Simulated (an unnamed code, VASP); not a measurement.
**Two plane-wave programs on TiAl3H**

```xyz
10
Lattice="5.0133 0.0000 0.0000 2.1650 4.5217 0.0000 0.0000 0.0000 22.0677" Properties=species:S:1:pos:R:3 pbc="T T T"
Al    2.5067    0.0000    4.0000
Al    1.0825    2.2609    4.0000
Al    0.0000    0.0000    5.3360
Al    1.0825    2.2609    6.7553
Al    2.5067    0.0000    6.7553
Al    3.5892    2.2609    8.0677
Ti    3.5892    2.2609    5.3360
Ti    0.0000    0.0000    7.9983
H    -0.1984   -0.4144   10.1177
H     0.1984    0.4144   10.1177
```

Alike in both runs: task single point; functional LDA; k mesh 6 × 6 × 1; occupations gaussian, width 0.1 eV; no spin polarisation.

|  | VASP | unnamed code |
| --- | --- | --- |
| version | VASP 6.6.1 | unnamed code |
| potentials or method | VASP PAW LDA potentials, release 64 (Al, Ti_sv, H) | scalar-relativistic, plane waves, PAW |
| plane-wave cutoff (eV) | 520 | 420 |
| valence electrons in the cell | 44 | 44 |

|  | VASP | unnamed code | unnamed code less VASP |
| --- | --- | --- | --- |
| gap on the k mesh at the Fermi level (eV) | none | none | - |
| rms of the force components (eV/Å) | 0.555 | 0.560 | +0.0043 |

The unnamed code warns that its potentials were made for another functional, while VASP's fit it. LDA's correlation is that of Perdew and Zunger in VASP and of Perdew and Wang (1992) in the unnamed code. A gap of «none» marks a metal or a gap that the smearing closes.

Run times:

- unnamed code: 36 s of wall time on 1 thread of an Arm Neoverse V1, started by `dft run input.yaml --threads 1 --pin off --max-ram 3072MiB --backend cpu --events-out ev --progress --plain --runs-dir out`.

Each run was timed once on a host shared with other jobs, which can slow it. A time includes anything else that the run computed. The unnamed code was a development build. These times show the scale of the cost.
